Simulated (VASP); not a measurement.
# PtS2 (P-3m1) in VASP: notebook

Aim: see how the results for PtS2 move with the level of theory and the settings. Levels: PBE, LDA. Tasks: single point.

Program: VASP 6.6.1. These are calculated values, not measurements. Logs are shortened: lines on timing, memory, paths and dates and some standing lists are left out, and cuts for length are marked.

### 1 The cell of the first run

The structure is trigonal, space group P-3m1 (No. 164). The conventional cell has a = 3.553 Å, b = 3.553 Å, c = 5.123 Å, α = 90.00°, β = 90.00°, γ = 120.00°. Pt (site symmetry -3m) has 6 S at 2.39 Å within 3.2 Å. S (site symmetry 3m) has 3 Pt at 2.39 Å and 3 S at 3.20 Å within 3.2 Å.

### 2 Single point, PBE

Contents of INCAR:

```
SYSTEM = PtS2
PREC = Accurate ; ENCUT = 500
EDIFF = 1E-6 ; ISMEAR = 0
SIGMA = 0.01 ; LREAL = .False.
LASPH = .True. ; NELM = 120
ALGO = Normal ; ISIF = 2
LWAVE = .False. ; LCHARG = .False.
GGA = PE ; NBANDS = 18
ISYM = 0 ; GGA_COMPAT = .False.
```

Contents of KPOINTS:

```
Automatic mesh
0
Gamma
  6 6 4
  0 0 0
```

Contents of POSCAR:

```
PtS2
1.0
    3.5526240960      0.0000000000      0.0000000000
   -1.7763120480      3.0766627172      0.0000000000
    0.0000000000      0.0000000000      5.1228306077
Pt S
1 2
Direct
    0.0000000000      0.0000000000      0.0000000000
    0.3333333333      0.6666666667      0.2392542177
    0.6666666667      0.3333333333      0.7607457823
```

Potentials or basis: VASP PAW PBE potentials, release 64 (Pt, S).

On the command line:

```console
$ cat potpaw_PBE.64/Pt/POTCAR potpaw_PBE.64/S/POTCAR > POTCAR
$ mpirun -np 1 vasp_std > vasp.out
```

OUTCAR:

```text
SYSTEM = PtS2
   PREC = Accurate
   ENCUT = 500
   EDIFF = 1E-6
   ISMEAR = 0
   LREAL = .False.
   LASPH = .True.
   NELM = 120
   ISIF = 2
   GGA = PE
   ISYM = 0

 ion  position               nearest neighbor table
   1  0.000  0.000  0.000-   2 2.39   3 2.39   2 2.39   3 2.39   3 2.39   2 2.39
   2  0.333  0.667  0.239-   1 2.39   1 2.39   1 2.39
   3  0.667  0.333  0.761-   1 2.39   1 2.39   1 2.39

IMPORTANT INFORMATION: All symmetrisations will be switched off!
NOSYMM: (Re-)initialisation of all symmetry stuff for point group C_1.

----------------------------------------------------------------------------------------

                                     Primitive cell

  volume of cell :      55.9937

  direct lattice vectors                    reciprocal lattice vectors
     3.552624096  0.000000000  0.000000000     0.281482074  0.162513751  0.000000000
    -1.776312048  3.076662717  0.000000000     0.000000000  0.325027503  0.000000000
     0.000000000  0.000000000  5.122830608     0.000000000  0.000000000  0.195204581

  length of vectors
     3.552624096  3.552624096  5.122830608     0.325027503  0.325027503  0.195204581

  position of ions in fractional coordinates (direct lattice)
     0.000000000  0.000000000  0.000000000
     0.333333333  0.666666667  0.239254218
     0.666666667  0.333333333  0.760745782

  ion indices of the primitive-cell ions
   primitive index   ion index
                 1           1
                 2           2
                 3           3

----------------------------------------------------------------------------------------

 KPOINTS: Automatic mesh

Automatic generation of k-mesh.
 Grid dimensions read from file:
 generate k-points for:    6    6    4

 Generating k-lattice:

  Cartesian coordinates                     Fractional coordinates (reciprocal lattice)
     0.046913679  0.027085625  0.000000000     0.166666667  0.000000000  0.000000000
     0.000000000  0.054171250  0.000000000     0.000000000  0.166666667  0.000000000
     0.000000000  0.000000000  0.048801145     0.000000000  0.000000000  0.250000000

  Length of vectors
     0.054171250  0.054171250  0.048801145

  Shift w.r.t. Gamma in fractional coordinates (k-lattice)
     0.000000000  0.000000000  0.000000000

 Subroutine IBZKPT returns following result:
 ===========================================

 Found     76 irreducible k-points:

 Following reciprocal coordinates:
            Coordinates               Weight
  0.000000  0.000000  0.000000      1.000000
  0.166667  0.000000  0.000000      2.000000
  0.000000  0.166667  0.000000      2.000000
 -0.166667  0.166667  0.000000      2.000000
  0.333333  0.000000  0.000000      2.000000
  0.000000  0.333333  0.000000      2.000000
[... 16 lines left out ...]
  0.000000  0.166667  0.250000      2.000000
 -0.166667  0.166667  0.250000      2.000000
 [... further k-points ...]
   k-points           NKPTS =     76   k-points in BZ     NKDIM =     76   number of bands    NBANDS=     18
   number of dos      NEDOS =    301   number of ions     NIONS =      3
   total plane-waves  NPLWV =  31360
   dimension x,y,z NGX =    28 NGY =   28 NGZ =   40
   dimension x,y,z NGXF=    56 NGYF=   56 NGZF=   80
   ions per type =               1   2
   NGX,Y,Z   is equivalent  to a cutoff of  13.10, 13.10, 12.98 a.u.
   NGXF,Y,Z  is equivalent  to a cutoff of  26.21, 26.21, 25.96 a.u.
 SYSTEM =  PtS2
   PREC   = accura    normal or accurate (medium, high low for compatibility)
   ISTART =      0    job   : 0-new  1-cont  2-samecut
   ICHARG =      2    charge: 1-file 2-atom 10-const
   ISPIN  =      1    spin polarized calculation?
   LNONCOLLINEAR =      F non collinear calculations
   LSORBIT =      F    spin-orbit coupling
   LASPH  =      T    aspherical Exc in radial PAW
   ENCUT  =  500.0 eV  36.75 Ry    6.06 a.u.   6.48  6.48  9.34*2*pi/ulx,y,z
   NELM   =    120;   NELMIN=  2; NELMDL= -5     # of ELM steps
   EDIFF  = 0.1E-05   stopping-criterion for ELM
   LREAL  =      F    real-space projection
   EDIFFG = 0.1E-04   stopping-criterion for IOM
   NSW    =      0    number of steps for IOM
   IBRION =     -1    ionic relax: 0-MD 1-quasi-New 2-CG
   NFREE  =      0    steps in history (QN), initial steepest desc. (CG)
   ISIF   =      2    stress and relaxation
   ISYM   =      0    0-nonsym 1-usesym 2-fastsym
   POTIM  = 0.5000    time-step for ionic-motion
   TEBEG  =    0.0;   TEEND  =   0.0 temperature during run
   PSTRESS=    0.0 pullay stress
   NELECT =      22.0000    total number of electrons
   NUPDOWN=      -1.0000    fix difference up-down
   EMIN   =  10.00;   EMAX   =-10.00  energy-range for DOS
   EFERMI =   0.00;   METHOD = LEGACY
   ISMEAR =     0;   SIGMA  =   0.01  broadening in eV -4-tet -1-fermi 0-gaus
   EFERMI_NEDOS =   21; number of points for ismear=-14 and -15
   IALGO  =     38    algorithm
   IMIX   =      4    mixing-type and parameters
     AMIX     =   0.40;   BMIX     =  1.00
     AMIX_MAG =   1.60;   BMIX_MAG =  1.00
  volume/ion in A,a.u.               =      18.66       125.95
  Fermi-wavevector in a.u.,A,eV,Ry     =   1.199046  2.265869 19.561265  1.437712
  Thomas-Fermi vector in A             =   2.334919
   LORBIT       =      0    0 simple, 1 ext, 2 COOP (PROOUT), +10 PAW based schemes
   GGA     = PE    functional components
   LHFCALC =     F    Hartree Fock is set to
   AEXX    =    0.0000 exact exchange contribution
   IVDW    =     0    specifies the selected vdW correction
   LEPSILON=     F    determine dielectric tensor
   LRPA    =     F    only Hartree local field effects (RPA)
 non-spin polarized calculation
 Gauss-broadening in eV      SIGMA  =   0.01
  energy-cutoff  :      500.00
  volume of cell :       55.99
 maximum number of plane-waves:      1459
 NGX is ok and might be reduce to    28

 number of electron      21.9999996 magnetization

 Free energy of the ion-electron system (eV)
  ---------------------------------------------------
  ext. energy  EPLUGINS =         0.00000000
  ---------------------------------------------------
  free energy    TOTEN  =       -15.39441506 eV

  energy without entropy =      -15.39441506  energy(sigma->0) =      -15.39441506

 E-fermi :   6.5081     XC(G=0): -10.5243

 val. band max:        6.4197521810   @ k =   0.0000   0.0000   0.0000
 cond. band min:       7.2689634303   @ k =   0.0000   0.3333   0.2500
 fundamental gap:      0.8492112493
 Fermi energy:         6.5081337990

 k-point     1 :       0.0000    0.0000    0.0000
  band No.  band energies     occupation
      1      -8.6844      2.00000
      2      -5.8773      2.00000
      3      -0.3521      2.00000
      4      -0.0138      2.00000
      5      -0.0138      2.00000
      6       2.7267      2.00000
[... 10 lines left out ...]
     17      14.5244      0.00000
     18      18.8259      0.00000

 k-point     2 :       0.1667    0.0000    0.0000
  band No.  band energies     occupation
      1      -8.3425      2.00000
      2      -6.0262      2.00000
      3      -0.0118      2.00000
      4       0.1957      2.00000
      5       0.2309      2.00000
      6       2.1558      2.00000
[... 10 lines left out ...]
     17      15.4735      0.00000
     18      16.4491      0.00000

 k-point     3 :       0.0000    0.1667    0.0000
  band No.  band energies     occupation
      1      -8.3425      2.00000
      2      -6.0262      2.00000
      3      -0.0118      2.00000
      4       0.1957      2.00000
      5       0.2309      2.00000
      6       2.1558      2.00000
[... 10 lines left out ...]
     17      15.4735      0.00000
     18      16.4491      0.00000

 k-point     4 :      -0.1667    0.1667    0.0000
  band No.  band energies     occupation
      1      -8.3425      2.00000
      2      -6.0262      2.00000
      3      -0.0118      2.00000
      4       0.1957      2.00000
      5       0.2309      2.00000
      6       2.1558      2.00000
[... 10 lines left out ...]
     17      15.4735      0.00000
     18      16.4491      0.00000

 k-point     5 :       0.3333    0.0000    0.0000
  band No.  band energies     occupation
      1      -7.4922      2.00000
      2      -6.3305      2.00000
      3       0.0543      2.00000
      4       0.5521      2.00000
      5       1.0353      2.00000
      6       1.2624      2.00000
[... 10 lines left out ...]
     17      15.2352      0.00000
     18      15.9726      0.00000

 k-point     6 :       0.0000    0.3333    0.0000
  band No.  band energies     occupation
      1      -7.4922      2.00000
      2      -6.3305      2.00000
      3       0.0543      2.00000
      4       0.5521      2.00000
      5       1.0353      2.00000
      6       1.2624      2.00000
[... 10 lines left out ...]
     17      15.2352      0.00000
     18      15.9726      0.00000

 k-point     7 :      -0.3333    0.3333    0.0000
  band No.  band energies     occupation
      1      -7.4922      2.00000
      2      -6.3305      2.00000
      3       0.0543      2.00000
      4       0.5521      2.00000
      5       1.0353      2.00000
      6       1.2624      2.00000
[... 10 lines left out ...]
     17      15.2352      0.00000
     18      15.9726      0.00000

 k-point     8 :       0.5000   -0.0000    0.0000
  band No.  band energies     occupation
      1      -6.8121      2.00000
      2      -6.6090      2.00000
      3      -0.7360      2.00000
      4       0.6426      2.00000
      5       1.3613      2.00000
      6       2.2684      2.00000
[... 10 lines left out ...]
     17      14.6599      0.00000
     18      17.6715      0.00000
[... 229 lines left out ...]
     17      15.9173      0.00000
     18      16.2624      0.00000

 k-point    20 :       0.3333    0.3333    0.0000
  band No.  band energies     occupation
      1      -6.5798      2.00000
      2      -6.5798      2.00000
      3      -0.0258      2.00000
      4       0.4425      2.00000
      5       0.4425      2.00000
      6       2.0152      2.00000
[... 10 lines left out ...]
     17      15.7579      0.00000
     18      17.1220      0.00000

 k-point    21 :       0.0000    0.0000    0.2500
  band No.  band energies     occupation
      1      -8.5293      2.00000
      2      -6.2497      2.00000
      3      -0.0018      2.00000
      4      -0.0018      2.00000
      5       0.2494      2.00000
      6       2.7161      2.00000
[... 10 lines left out ...]
     17      14.3978      0.00000
     18      17.4763      0.00000

 k-point    22 :       0.1667    0.0000    0.2500
  band No.  band energies     occupation
      1      -8.1872      2.00000
      2      -6.3314      2.00000
      3      -0.0639      2.00000
      4       0.2221      2.00000
      5       0.6935      2.00000
      6       2.1864      2.00000
[... 10 lines left out ...]
     17      14.9873      0.00000
     18      16.0075      0.00000

 k-point    23 :       0.0000    0.1667    0.2500
  band No.  band energies     occupation
      1      -8.1977      2.00000
      2      -6.3041      2.00000
      3      -0.1579      2.00000
      4       0.1801      2.00000
      5       0.7749      2.00000
      6       2.0594      2.00000
[... 10 lines left out ...]
     17      15.5601      0.00000
     18      15.8783      0.00000

 k-point    24 :      -0.1667    0.1667    0.2500
  band No.  band energies     occupation
      1      -8.1872      2.00000
      2      -6.3314      2.00000
      3      -0.0639      2.00000
      4       0.2221      2.00000
      5       0.6935      2.00000
      6       2.1864      2.00000
[... 10 lines left out ...]
     17      14.9873      0.00000
     18      16.0075      0.00000

 [... further k-points ...]

------------------------ aborting loop because EDIFF is reached ----------------------------------------

  FORCE on cell =-STRESS in cart. coord.  units (eV):
  Direction    XX          YY          ZZ          XY          YZ          ZX
  --------------------------------------------------------------------------------------
  -------------------------------------------------------------------------------------
  Total        1.2738455      1.2738469      0.8233828      0.0000042      0.0000003     -0.0000008
  in kB       36.4492158     36.4492564     23.5598883      0.0001208      0.0000079     -0.0000231
  external PRESSURE =      32.1527868 kB  Pullay stress =       0.0000000 kB

 VOLUME and BASIS-vectors are now :
 -----------------------------------------------------------------------------
  energy-cutoff  :      500.00
  volume of cell :       55.99
      direct lattice vectors                 reciprocal lattice vectors
     3.552624096  0.000000000  0.000000000     0.281482074  0.162513751  0.000000000
    -1.776312048  3.076662717  0.000000000     0.000000000  0.325027503  0.000000000
     0.000000000  0.000000000  5.122830608     0.000000000  0.000000000  0.195204581

 POSITION                                       TOTAL-FORCE (eV/Angst)
 -----------------------------------------------------------------------------------
      0.00000      0.00000      0.00000         0.000000      0.000001      0.000000
     -0.00000      2.05111      1.22566         0.000000     -0.000001      0.026248
      1.77631      1.02555      3.89717        -0.000001      0.000000     -0.026248
 -----------------------------------------------------------------------------------
    total drift:                                0.000001      0.000001     -0.000002

  FREE ENERGIE OF THE ION-ELECTRON SYSTEM (eV)
  ---------------------------------------------------
  free  energy   TOTEN  =       -15.3944150644 eV

  energy  without entropy=      -15.3944150644  energy(sigma->0) =      -15.39441506
```

It took 52 s on 1 thread of Intel Xeon (Emerald Rapids), shared host; peak memory 0.22 GiB.

Results:

| Quantity | Value |
| --- | --- |
| Free energy | -15.3944 eV |
| Pressure | 3.2 GPa |
| Largest force | 0.026 eV/Å |
| Band gap on the k mesh | 0.85 eV (least direct gap 1.42 eV) |

Forces in eV/Å, atoms in the order of the input:
```
Pt   0.000  0.000  0.000
S    0.000  0.000  0.026
S    0.000  0.000 -0.026
```

Stress tensor (GPa, compression positive):
```
3.64 0.00 0.00
0.00 3.64 0.00
0.00 0.00 2.36
```

Caveat: the cell stands under pressure; spin-orbit coupling is left out, which moves the levels of the heavy elements.

### 3 Single point, PBE

Contents of INCAR:

```
PREC = Accurate
ENCUT = 500
EDIFF = 1E-6
ISMEAR = 0
SIGMA = 0.01
LREAL = F
LASPH = T
NELM = 120
ALGO = Normal
ISIF = 2
LWAVE = F
LCHARG = T
GGA = PE
LELF = T
LVHAR = T
NBANDS = 18
GGA_COMPAT = F
```

Contents of KPOINTS:

```
regular mesh
0
Gamma
  6 6 4
```

POSCAR is that of step 2.

Potentials or basis: VASP PAW PBE potentials, release 64 (Pt, S).

On the command line:

```console
$ cat potpaw_PBE.64/Pt/POTCAR potpaw_PBE.64/S/POTCAR > POTCAR
$ mpirun -np 1 vasp_std > vasp.out
```

It took 22 s on 1 thread of Intel Xeon 8481C, shared host; peak memory 0.18 GiB.

The run converged. Its results:

```yaml
Free_energy: -15.3944 eV
Pressure: 3.2 GPa
Largest_force: 0.026 eV/Å
Band_gap_on_the_k_mesh: 0.85 eV (least direct gap 1.42 eV)
```

Forces on the atoms (eV/Å):
```
Pt   0.000  0.000  0.000
S    0.000  0.000  0.026
S    0.000  0.000 -0.026
```

Stress tensor (GPa, compression positive):
```
3.64 0.00 0.00
0.00 3.64 0.00
0.00 0.00 2.36
```

Levels at points of the mesh, in eV from the valence-band top:
```csv
k point,band 7,band 8,band 9,band 10,band 11,band 12,band 13,band 14,band 15,band 16
"(0.00, 0.00, 0.00)",-3.69,-1.95,-1.01,-1.01,0.00,2.14,2.14,4.79,5.45,8.10
"(0.50, 0.00, 0.00)",-3.12,-3.07,-2.99,-2.90,-2.38,1.58,2.59,5.46,6.49,8.22
"(0.00, 0.00, 0.50)",-3.71,-2.55,-1.24,-1.24,-1.08,2.66,2.66,5.59,7.10,7.80
"(0.50, 0.00, 0.50)",-3.06,-3.00,-2.68,-2.63,-1.40,1.78,2.25,5.10,5.51,7.66
```

Caveat: the cell stands under pressure; spin-orbit coupling is left out, which moves the levels of the heavy elements. A k mesh can miss the band edges.

### 4 Single point, LDA

Contents of INCAR:

```
SYSTEM = PtS2
  PREC = Accurate
  ENCUT = 500
  EDIFF = 1E-6
  ISMEAR = 0
  SIGMA = 0.01
  LREAL = .False.
  LASPH = .True.
  NELM = 120
  ALGO = Normal
  ISIF = 2
  LWAVE = .False.
  LCHARG = .False.
  GGA = CA
  NBANDS = 18
  GGA_COMPAT = .False.
```

Contents of KPOINTS:

```
Automatic mesh
0
Gamma
  6 6 4
  0 0 0
```

POSCAR is that of step 3.

Potentials or basis: VASP PAW LDA potentials, release 64 (Pt, S).

On the command line:

```console
$ cat potpaw_LDA.64/Pt/POTCAR potpaw_LDA.64/S/POTCAR > POTCAR
$ mpirun -np 1 vasp_std > vasp.out
```

It took 14 s on 1 thread of Intel Xeon 8481C, shared host; peak memory 0.16 GiB.

The run converged. Its results:

| Quantity | Value |
| --- | --- |
| Free energy | -18.1449 eV |
| Pressure | -4.0 GPa |
| Largest force | 0.338 eV/Å |
| Band gap on the k mesh | 0.74 eV (least direct gap 1.33 eV) |

Forces on the atoms (eV/Å):
```
Pt   0.000  0.000  0.000
S    0.000  0.000 -0.338
S    0.000  0.000  0.338
```

Stress tensor (GPa, compression positive):
```
-3.83  0.00  0.00
 0.00 -3.83  0.00
 0.00  0.00 -4.47
```

Levels at points of the mesh, in eV from the valence-band top:
| k point | band 8 | band 9 | band 10 | band 11 | band 12 | band 13 | band 14 | band 15 |
| --- | --- | --- | --- | --- | --- | --- | --- | --- |
| (0.00, 0.00, 0.00) | -1.98 | -1.01 | -1.01 | -0.01 | 2.10 | 2.10 | 4.61 | 5.20 |
| (0.50, 0.00, 0.00) | -3.09 | -3.03 | -2.94 | -2.41 | 1.48 | 2.55 | 5.35 | 6.30 |
| (0.00, 0.00, 0.50) | -2.64 | -1.25 | -1.25 | -1.08 | 2.63 | 2.63 | 5.43 | 6.91 |
| (0.50, 0.00, 0.50) | -3.04 | -2.69 | -2.67 | -1.39 | 1.72 | 2.17 | 4.99 | 5.27 |

Caveat: the cell stands under tension; spin-orbit coupling is left out, which moves the levels of the heavy elements. A k mesh can miss the band edges.
